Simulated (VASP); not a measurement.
# As in VASP: single point with PBEsol+D3(BJ)

Aim: the single point of As with PBEsol+D3(BJ).

All numbers are computed with VASP 6.6.1; they aren't measurements. Logs are shortened: lines on timing, memory, paths and dates and some standing lists are left out, and cuts for length are marked.

### 1 The cell of the first run

The cell holds a slab with vacuum, 2 atoms: a = 3.484 Å, b = 3.484 Å, c = 23.240 Å, α = 90.00°, β = 90.00°, γ = 120.00°.

### 2 Single point, PBEsol+D3(BJ)

File INCAR:

```
SYSTEM = As
PREC = Accurate ; ENCUT = 400
EDIFF = 1E-6 ; ISMEAR = 0
SIGMA = 0.04 ; LREAL = .False.
LASPH = .True. ; NELM = 120
ALGO = Normal ; ISIF = 2
LWAVE = .False. ; LCHARG = .False.
LDIPOL = .True. ; IDIPOL = 3
DIPOL = 0.5 0.5 0.660 ; GGA = PS
IVDW = 12 ; NBANDS = 12
GGA_COMPAT = .False. ; NELMDL = -8
```

File KPOINTS:

```
Automatic mesh
0
Gamma
  12 12 1
  0 0 0
```

File POSCAR:

```
As
1.0
    3.4842955108      0.0000000000      0.0000000000
   -1.7421477554      3.0174884267      0.0000000000
    0.0000000000      0.0000000000     23.2400000000
As
2
Direct
    0.6666666667      0.3333333333      0.6302453530
    0.3333333333      0.6666666667      0.6907330675
```

Potentials or basis: VASP PAW PBE potentials, release 64 (As).

Launch:

```sh
cat potpaw_PBE.64/As/POTCAR > POTCAR
mpirun -np 1 vasp_std > vasp.out
```

OUTCAR:

```text
SYSTEM = As
   PREC = Accurate
   ENCUT = 400
   EDIFF = 1E-6
   ISMEAR = 0
   LREAL = .False.
   LASPH = .True.
   NELM = 120
   ISIF = 2
   GGA = PS
   IVDW = 12
   NELMDL = -8
 IVDW          = 12

 ion  position               nearest neighbor table
   1  0.667  0.333  0.630-   2 2.45   2 2.45   2 2.45
   2  0.333  0.667  0.691-   1 2.45   1 2.45   1 2.45

  LATTYP: Found a hexagonal cell.
 ALAT       =     3.4842955108
 C/A-ratio  =     6.6699279461

  Lattice vectors:

 A1 = (   3.4842955108,   0.0000000000,   0.0000000000)
 A2 = (  -1.7421477554,   3.0174884267,   0.0000000000)
 A3 = (   0.0000000000,   0.0000000000,  23.2400000000)

Analysis of symmetry for initial positions (statically):
=====================================================================
 Subroutine PRICEL returns:
 Original cell was already a primitive cell.

 Routine SETGRP: Setting up the symmetry group for a
 hexagonal supercell.

 Subroutine GETGRP returns: Found 12 space group operations
 (whereof  6 operations were pure point group operations)
 out of a pool of 24 trial point group operations.

The static configuration has the point symmetry C_3v.
 The point group associated with its full space group is D_3d.

Analysis of symmetry for dynamics (positions and initial velocities):
=====================================================================
 Subroutine PRICEL returns:
 Original cell was already a primitive cell.

 Routine SETGRP: Setting up the symmetry group for a
 hexagonal supercell.

 Subroutine GETGRP returns: Found 12 space group operations
 (whereof  6 operations were pure point group operations)
 out of a pool of 24 trial point group operations.

The dynamic configuration has the point symmetry C_3v.
 The point group associated with its full space group is D_3d.

 Subroutine INISYM returns: Found 12 space group operations
 (whereof  6 operations are pure point group operations),
 and found     1 'primitive' translations

----------------------------------------------------------------------------------------

                                     Primitive cell

  volume of cell :     244.3412

  direct lattice vectors                    reciprocal lattice vectors
     3.484295511  0.000000000  0.000000000     0.287002063  0.165700718  0.000000000
    -1.742147755  3.017488427  0.000000000     0.000000000  0.331401437  0.000000000
     0.000000000  0.000000000 23.240000000     0.000000000  0.000000000  0.043029260

  length of vectors
     3.484295511  3.484295511 23.240000000     0.331401437  0.331401437  0.043029260

  position of ions in fractional coordinates (direct lattice)
     0.666666667  0.333333333  0.630245353
     0.333333333  0.666666667  0.690733067

  ion indices of the primitive-cell ions
   primitive index   ion index
                 1           1
                 2           2

----------------------------------------------------------------------------------------

 KPOINTS: Automatic mesh

Automatic generation of k-mesh.
 Grid dimensions read from file:
 generate k-points for:   12   12    1

 Generating k-lattice:

  Cartesian coordinates                     Fractional coordinates (reciprocal lattice)
     0.023916839  0.013808393  0.000000000     0.083333333 -0.000000000  0.000000000
     0.000000000  0.027616786  0.000000000     0.000000000  0.083333333  0.000000000
     0.000000000  0.000000000  0.043029260     0.000000000  0.000000000  1.000000000

  Length of vectors
     0.027616786  0.027616786  0.043029260

  Shift w.r.t. Gamma in fractional coordinates (k-lattice)
     0.000000000  0.000000000  0.000000000

 Subroutine IBZKPT returns following result:
 ===========================================

 Found     19 irreducible k-points:

 Following reciprocal coordinates:
            Coordinates               Weight
  0.000000  0.000000  0.000000      1.000000
  0.083333 -0.000000  0.000000      6.000000
  0.166667 -0.000000  0.000000      6.000000
  0.250000  0.000000  0.000000      6.000000
  0.333333 -0.000000  0.000000      6.000000
  0.416667 -0.000000  0.000000      6.000000
[... 11 lines left out ...]
  0.333333  0.250000  0.000000     12.000000
  0.333333  0.333333  0.000000      2.000000
   k-points           NKPTS =     19   k-points in BZ     NKDIM =     19   number of bands    NBANDS=     12
   number of dos      NEDOS =    301   number of ions     NIONS =      2
   total plane-waves  NPLWV =  92160
   dimension x,y,z NGX =    24 NGY =   24 NGZ =  160
   dimension x,y,z NGXF=    48 NGYF=   48 NGZF=  320
   ions per type =               2
   NGX,Y,Z   is equivalent  to a cutoff of  11.45, 11.45, 11.45 a.u.
   NGXF,Y,Z  is equivalent  to a cutoff of  22.90, 22.90, 22.89 a.u.
 SYSTEM =  As
   PREC   = accura    normal or accurate (medium, high low for compatibility)
   ISTART =      0    job   : 0-new  1-cont  2-samecut
   ICHARG =      2    charge: 1-file 2-atom 10-const
   ISPIN  =      1    spin polarized calculation?
   LNONCOLLINEAR =      F non collinear calculations
   LSORBIT =      F    spin-orbit coupling
   LASPH  =      T    aspherical Exc in radial PAW
   ENCUT  =  400.0 eV  29.40 Ry    5.42 a.u.   5.68  5.68 37.90*2*pi/ulx,y,z
   NELM   =    120;   NELMIN=  2; NELMDL= -8     # of ELM steps
   EDIFF  = 0.1E-05   stopping-criterion for ELM
   LREAL  =      F    real-space projection
   EDIFFG = 0.1E-04   stopping-criterion for IOM
   NSW    =      0    number of steps for IOM
   IBRION =     -1    ionic relax: 0-MD 1-quasi-New 2-CG
   NFREE  =      0    steps in history (QN), initial steepest desc. (CG)
   ISIF   =      2    stress and relaxation
   ISYM   =      2    0-nonsym 1-usesym 2-fastsym
   POTIM  = 0.5000    time-step for ionic-motion
   TEBEG  =    0.0;   TEEND  =   0.0 temperature during run
   PSTRESS=    0.0 pullay stress
   NELECT =      10.0000    total number of electrons
   NUPDOWN=      -1.0000    fix difference up-down
   EMIN   =  10.00;   EMAX   =-10.00  energy-range for DOS
   EFERMI =   0.00;   METHOD = LEGACY
   ISMEAR =     0;   SIGMA  =   0.04  broadening in eV -4-tet -1-fermi 0-gaus
   EFERMI_NEDOS =   21; number of points for ismear=-14 and -15
   IALGO  =     38    algorithm
   IMIX   =      4    mixing-type and parameters
     AMIX     =   0.40;   BMIX     =  1.00
     AMIX_MAG =   1.60;   BMIX_MAG =  1.00
  volume/ion in A,a.u.               =     122.17       824.45
  Fermi-wavevector in a.u.,A,eV,Ry     =   0.564169  1.066125  4.330554  0.318287
  Thomas-Fermi vector in A             =   1.601616
   LORBIT       =      0    0 simple, 1 ext, 2 COOP (PROOUT), +10 PAW based schemes
   GGA     = PS    functional components
   LHFCALC =     F    Hartree Fock is set to
   AEXX    =    0.0000 exact exchange contribution
   IVDW    =    12    specifies the selected vdW correction
   LEPSILON=     F    determine dielectric tensor
   LRPA    =     F    only Hartree local field effects (RPA)
 non-spin polarized calculation
 Gauss-broadening in eV      SIGMA  =   0.04
  energy-cutoff  :      400.00
  volume of cell :      244.34
 maximum number of plane-waves:      4469
 NGX is ok and might be reduce to    24

 dipolmoment           0.000000      0.000000     -0.000000 electrons x Angstroem

 number of electron      10.0000002 magnetization

 dipolmoment           0.000000      0.000000      0.000001 electrons x Angstroem

 Free energy of the ion-electron system (eV)
  ---------------------------------------------------
  ext. energy  EPLUGINS =         0.00000000
  ---------------------------------------------------
  free energy    TOTEN  =        -9.99540833 eV

  energy without entropy =       -9.99540833  energy(sigma->0) =       -9.99540833

 E-fermi :  -3.1328     XC(G=0):  -2.3193

 val. band max:       -3.3779235410   @ k =   0.0000   0.0000   0.0000
 cond. band min:      -2.0886358170   @ k =   0.3333  -0.0000   0.0000
 fundamental gap:      1.2892877241
 Fermi energy:        -3.1327834398

 k-point     1 :       0.0000    0.0000    0.0000
  band No.  band energies     occupation
      1     -17.6820      2.00000
      2     -11.0399      2.00000
      3      -4.5028      2.00000
      4      -3.3779      2.00000
      5      -3.3779      2.00000
      6      -1.1401      0.00000
      7       0.1667      0.00000
      8       0.1667      0.00000
      9       1.2364      0.00000
     10       1.4855      0.00000
     11       2.0129      0.00000
     12       2.3792      0.00000

 k-point     2 :       0.0833   -0.0000    0.0000
  band No.  band energies     occupation
      1     -17.5803      2.00000
      2     -11.0018      2.00000
      3      -4.4418      2.00000
      4      -4.3740      2.00000
      5      -3.6201      2.00000
      6      -0.6041      0.00000
      7       0.1084      0.00000
      8       0.4049      0.00000
      9       1.4072      0.00000
     10       1.6025      0.00000
     11       2.1261      0.00000
     12       2.5019      0.00000

 k-point     3 :       0.1667   -0.0000    0.0000
  band No.  band energies     occupation
      1     -17.2776      2.00000
      2     -10.9331      2.00000
      3      -5.9018      2.00000
      4      -4.2919      2.00000
      5      -4.1457      2.00000
      6      -1.1911      0.00000
      7       0.8458      0.00000
      8       0.8494      0.00000
      9       1.7812      0.00000
     10       1.9998      0.00000
     11       2.4666      0.00000
     12       2.8450      0.00000
[... 211 lines left out ...]
 k-point    18 :       0.3333    0.2500    0.0000
  band No.  band energies     occupation
      1     -14.4197      2.00000
      2     -13.0753      2.00000
      3      -8.1294      2.00000
      4      -6.3242      2.00000
      5      -5.3216      2.00000
      6      -1.6218      0.00000
      7       0.4587      0.00000
      8       1.2411      0.00000
      9       4.3289      0.00000
     10       4.8374      0.00000
     11       5.1955      0.00000
     12       5.7869      0.00000

 k-point    19 :       0.3333    0.3333    0.0000
  band No.  band energies     occupation
      1     -13.7224      2.00000
      2     -13.7224      2.00000
      3      -8.4027      2.00000
      4      -5.7917      2.00000
      5      -5.7917      2.00000
      6      -1.9144      0.00000
      7       1.0118      0.00000
      8       1.0118      0.00000
      9       4.5037      0.00000
     10       5.7620      0.00000
     11       5.7620      0.00000
     12       6.4502      0.00000

------------------------ aborting loop because EDIFF is reached ----------------------------------------

 vacuum level on the upper side and lower side of the slab       (xc-potential included)        -0.007        -0.007

 Edisp (eV)   -0.33128

 E8    (eV) :    -0.2214

  FORCE on cell =-STRESS in cart. coord.  units (eV):
  Direction    XX          YY          ZZ          XY          YZ          ZX
  --------------------------------------------------------------------------------------
  -------------------------------------------------------------------------------------
  Total       0.57370     0.57370     0.15932     0.00000     0.00000    -0.00000
  in kB       3.76185     3.76185     1.04469     0.00000     0.00000    -0.00000
  external pressure =        2.86 kB  Pullay stress =        0.00 kB

 VOLUME and BASIS-vectors are now :
 -----------------------------------------------------------------------------
  energy-cutoff  :      400.00
  volume of cell :      244.34
      direct lattice vectors                 reciprocal lattice vectors
     3.484295511  0.000000000  0.000000000     0.287002063  0.165700718  0.000000000
    -1.742147755  3.017488427  0.000000000     0.000000000  0.331401437  0.000000000
     0.000000000  0.000000000 23.240000000     0.000000000  0.000000000  0.043029260

 POSITION                                       TOTAL-FORCE (eV/Angst)
 -----------------------------------------------------------------------------------
      1.74215      1.00583     14.64690        -0.000000      0.000000     -0.120126
     -0.00000      2.01166     16.05264         0.000000      0.000000      0.120126
 -----------------------------------------------------------------------------------
    total drift:                               -0.000000      0.000000      0.000008

  FREE ENERGIE OF THE ION-ELECTRON SYSTEM (eV)
  ---------------------------------------------------
  free  energy   TOTEN  =       -10.3266846874 eV

  energy  without entropy=      -10.3266846874  energy(sigma->0) =      -10.32668469

 vacuum level on the upper side and lower side of the slab         1.701         1.701
```

Run time: 94 s. Hardware: 1 thread of Intel Xeon 8481C, shared host; peak memory 0.28 GiB.

Results:

```yaml
Free_energy: -10.3267 eV
Largest_force: 0.120 eV/Å
Band_gap_on_the_k_mesh: 1.29 eV (least direct gap 2.24 eV)
Dispersion_energy_per_atom: -0.166 eV
```

Forces on the atoms (eV/Å):
```
As   0.000  0.000 -0.120
As   0.000  0.000  0.120
```

Levels at points of the mesh, in eV from the valence-band top:
| k point | band 3 | band 4 | band 5 | band 6 | band 7 | band 8 |
| --- | --- | --- | --- | --- | --- | --- |
| (0.00, 0.00, 0.00) | -1.12 | 0.00 | 0.00 | 2.24 | 3.54 | 3.54 |
| (0.50, 0.00, 0.00) | -3.93 | -2.13 | -2.06 | 1.75 | 2.72 | 4.47 |

Caveat: the PAW data sets were made with another functional, which shifts forces and pressure a little.
